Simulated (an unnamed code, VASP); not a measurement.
This is a calculation of MgS for VASP 6.6.1.

File POSCAR:

```
MgS
1.0
    0.0667560700      2.5184650300      2.7068920500
    3.0521833800      0.1936562600      2.5799918600
    3.3922924900      2.7316739500     -0.1464528500
Mg S
1 1
Direct
    0.9960441600      0.0048933100      0.0057007100
    0.7539558400      0.7451066900      0.7442992900
```

The input INCAR.step1:

```
PREC = Accurate
ENCUT = 520
EDIFF = 1E-5
ISMEAR = -1
SIGMA = 0.05
LREAL = False
LASPH = True
NELM = 80
ALGO = Normal
ISIF = 2
LWAVE = True
GGA = PE
NBANDS = 11
```

INCAR.step2

```
PREC = Accurate
ENCUT = 520
EDIFF = 1E-7
ISMEAR = -1
SIGMA = 0.05
LREAL = False
LASPH = True
NELM = 80
ALGO = Normal
ISIF = 2
LWAVE = False
LCHARG = True
GGA = PE
LHFCALC = True
AEXX = 0.05
HFSCREEN = 0.2
PRECFOCK = Normal
LELF = True
LVHAR = True
ISTART = 1
NBANDS = 11
```

The input KPOINTS:

```
regular mesh
0
Gamma
  5 5 4
```

Potentials or basis: VASP PAW PBE potentials, release 64 (Mg, S).

Run with:

```sh
$ cat potpaw_PBE.64/Mg/POTCAR potpaw_PBE.64/S/POTCAR > POTCAR
$ cp INCAR.step1 INCAR
$ mpirun -np 1 vasp_std > vasp.out
$ cp INCAR.step2 INCAR
$ mpirun -np 1 vasp_std > vasp.out
```

Problem. Set up the same calculation for the unnamed code. Potentials there: unnamed-code PAW.

Solution. As run (the cutoff follows the program's own potentials):

input

```
crystal:
  lattice:
    - [0.06675607, 2.51846503, 2.70689205]
    - [3.05218338, 0.19365626, 2.57999186]
    - [3.39229249, 2.73167395, -0.14645285]
  atoms:
    - { symbol: Mg, position: [0.99604416, 0.00489331, 0.00570071] }
    - { symbol: S, position: [0.75395584, 0.74510669, 0.74429929] }
hamiltonian:
  xc: { exchange: pbe, correlation: pbe, exx: { coeff: 0.05, omega: 0.2 } }
  pseudopotentials: { kind: paw }
kpoints:
  mp_grid: { grid: [5, 5, 4] }
scf:
  occupations: { method: fermi_dirac, width: 0.05 }
output:
  forces: true
  stress: true
  eigenvalues: true
```

Both were run:

|  | VASP | unnamed code | unnamed code less VASP |
| --- | --- | --- | --- |
| gap on the k mesh at the Fermi level (eV) | 2.94 | 2.95 | +0.010 |
| least direct gap on the mesh (eV) | 3.02 | 3.03 | +0.011 |
| pressure (GPa) | 4.4 | 4.5 | +0.13 |
| traceless stress, the component that is largest in VASP (GPa) | -8.50 | -8.47 | +0.038 |
| rms of the force components (eV/Å) | 1.026 | 1.024 | -0.0028 |

VASP's potentials were made for PBE, not for PBE-based screened hybrid. Atom by atom the forces differ by 0.003 eV/Å (rms over components). VASP's potentials hold 8 valence electrons a cell and the unnamed code's 16, so a difference there can come from the potentials and not from the codes.

The k mesh is coarse, so the values compare programs but aren't converged. Noted on the unnamed code's run: odd divisions of the mesh miss points on the zone boundary, where band edges often lie, so the gap on the mesh can be too wide.

Time and hardware:

- unnamed code: 8.7 s of wall time on 1 NVIDIA H100 GPU, with 2 threads of an AMD EPYC 7R13 (Zen 3).

Each time is that of a single run on a shared host, so it is rough. A time includes anything else that the run computed. The unnamed code was a development build.
